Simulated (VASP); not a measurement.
Set up this calculation in VASP 6.6.1, as the native input.

* Task: single point
* Functional: LDA
* Potentials or basis: VASP PAW LDA potentials, release 64 (Y_sv, Pt)
* Cutoff: 500 eV
* k mesh: 4 × 4 × 4
* Occupations: gaussian, width 0.05 eV
* Spin: no spin polarisation
* Dipole correction: no
* Further INCAR settings: ALGO = Normal; EDIFF = 1e-06; NBANDS = 28

The structure of YPt3 lies in POSCAR:

```
YPt3
1.0
    4.0309400190      0.0000000000      0.0000000000
    0.0000000000      4.0309400190      0.0000000000
    0.0000000000      0.0000000000      4.0309400190
Y Pt
1 3
Direct
    0.0000000000      0.0000000000      0.0000000000
    0.0000000000      0.5000000000      0.5000000000
    0.5000000000      0.0000000000      0.5000000000
    0.5000000000      0.5000000000      0.0000000000
```

The input as run:

INCAR

```
ALGO = Normal ; EDIFF = 1E-6
ENCUT = 500 ; GGA_COMPAT = F
ISIF = 2 ; ISMEAR = 0
LASPH = T ; LCHARG = T
LELF = T ; LREAL = F
LVHAR = T ; LWAVE = F
NBANDS = 28 ; NELM = 120
PREC = Accurate ; SIGMA = 0.05
```

KPOINTS

```
k-points
0
Gamma
  4 4 4
```

Potentials or basis: VASP PAW LDA potentials, release 64 (Y_sv, Pt).

Command:

```sh
$ cat potpaw_LDA.64/Y_sv/POTCAR potpaw_LDA.64/Pt/POTCAR > POTCAR
$ mpirun -np 1 vasp_std > vasp.out
```

Results of the run:

```
Pressure               : 0.8 GPa
Band gap on the k mesh : zero (an odd number of electrons rules out a gap without spin polarisation)
```

Caveat: the k points lie up to 0.39 Å⁻¹ apart, too coarse for converged energies and pressures of a metal; spin-orbit coupling is left out, which moves the levels of the heavy elements.

Run time: 28 s on 1 thread of Intel(R) Xeon(R) Processor (Emerald Rapids), with other jobs on the host, peak memory 0.16 GiB.
